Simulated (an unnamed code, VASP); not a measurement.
# Two plane-wave programs on SnGe2

```
CELL_PARAMETERS angstrom
-2.99253 2.99253 2.50158
2.99253 -2.99253 2.50158
2.99253 2.99253 -2.50158
ATOMIC_POSITIONS crystal
Sn 0.75000 0.75000 0.00000
Sn 0.25000 0.25000 0.00000
Ge 0.15619 0.65619 0.81238
Ge 0.34381 0.15619 0.50000
Ge 0.65619 0.84381 0.50000
Ge 0.84381 0.34381 0.18762
```

Alike in both runs: task single point; functional PBE; k mesh 6 × 6 × 6; occupations gaussian, width 0.1 eV; no spin polarisation.

|  | VASP | unnamed code |
| --- | --- | --- |
| version | VASP 6.6.1 | unnamed code |
| potentials or method | VASP PAW PBE potentials, release 64 (Sn_d, Ge_d), cutoff 520 eV | scalar-relativistic, plane waves, PAW |
| valence electrons in the cell | 84 | 84 |

|  | VASP | unnamed code | unnamed code less VASP |
| --- | --- | --- | --- |
| gap on the k mesh at the Fermi level (eV) | none | none | - |
| rms of the force components (eV/Å) | 1.212 | 1.210 | -0.0015 |

Atom by atom the forces differ by 0.002 eV/Å (rms over components). A gap of «none» marks a metal or a gap that the smearing closes.

Cost of the runs:

|  | VASP | unnamed code |
| --- | --- | --- |
| wall time | not given | 4.3 s |
| run on | 1 core | 2 threads |
| processor | AMD EPYC 7R13 (Zen 3) | Arm Neoverse V1 |
| launch command | `mpirun -np 1 vasp_std > vasp.out` | `dft run input.yaml --threads 2 --pin off --max-ram 5120MiB --backend cpu --events-out ev --progress --plain --runs-dir out` |

Each run was timed once on a shared host, so it is rough. A time includes anything else that the run computed. The unnamed code was a development build. These times show the scale of the cost.
